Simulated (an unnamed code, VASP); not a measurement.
**One calculation of CdTe, two programs**

```
Cd Te
1.0
    13.20000    0.00000    0.00000
     0.00000   14.20000    0.00000
     0.00000    0.00000   13.90000
Cd Te
5 5
Direct
  0.42833 0.46160 0.27386
  0.60604 0.31630 0.43490
  0.38142 0.67699 0.43479
  0.52056 0.36632 0.68252
  0.38643 0.58397 0.68235
  0.34376 0.41678 0.75837
  0.69856 0.32463 0.60455
  0.43772 0.74752 0.60369
  0.52323 0.29678 0.26198
  0.31965 0.61896 0.26299
```

Alike in both runs: functional PBE; k mesh 1 × 1 × 1; occupations gaussian, width 0.05 eV; collinear spin.

The unnamed code relaxed the structure, and its values are those at the end. VASP's run is a single point on that final structure, the one shown.

|  | VASP | unnamed code |
| --- | --- | --- |
| version | VASP 6.6.1 | unnamed code |
| potentials or method | VASP PAW PBE potentials, release 64 (Cd, Te), cutoff 520 eV | scalar-relativistic, plane waves, PAW |
| valence electrons in the cell | 90 | 180 |

VASP gave:

```
gap on the k mesh at the Fermi level (eV) : 2.55
rms of the force components (eV/Å)        : 0.020
net moment per atom (μB)                  : 0.00
```

Question: Estimate the unnamed code's values.

Answer: gap on the k mesh at the Fermi level (eV): 2.55; rms of the force components (eV/Å): 0.004; net moment per atom (μB): 0.00.

The functional is the same, so the differences come from potentials, cutoffs and numerics. VASP's potentials hold 90 valence electrons a cell and the unnamed code's 180, so a difference there can come from the potentials and not from the codes. The unnamed code's warnings: seeded moment not kept, xc potential rough in thin density.

Spin-orbit coupling is off throughout.

Run times:

|  | unnamed code | VASP |
| --- | --- | --- |
| wall time | 7.3 min | not given |
| run on | 4 threads | 1 core |
| processor | Intel Xeon Platinum 8375C (Ice Lake) | Intel Xeon 6975P-C (Granite Rapids) |
| launch command | `dft run input.yaml --threads 4 --pin off --max-ram 11264MiB --backend cpu --events-out ev --progress --plain --runs-dir out` | `mpirun -np 1 vasp_gam > vasp.out` |

Each time is that of a single run on a shared host, so it is rough. The unnamed code's time covers its whole relaxation, of 23 steps. The unnamed code was a development build.
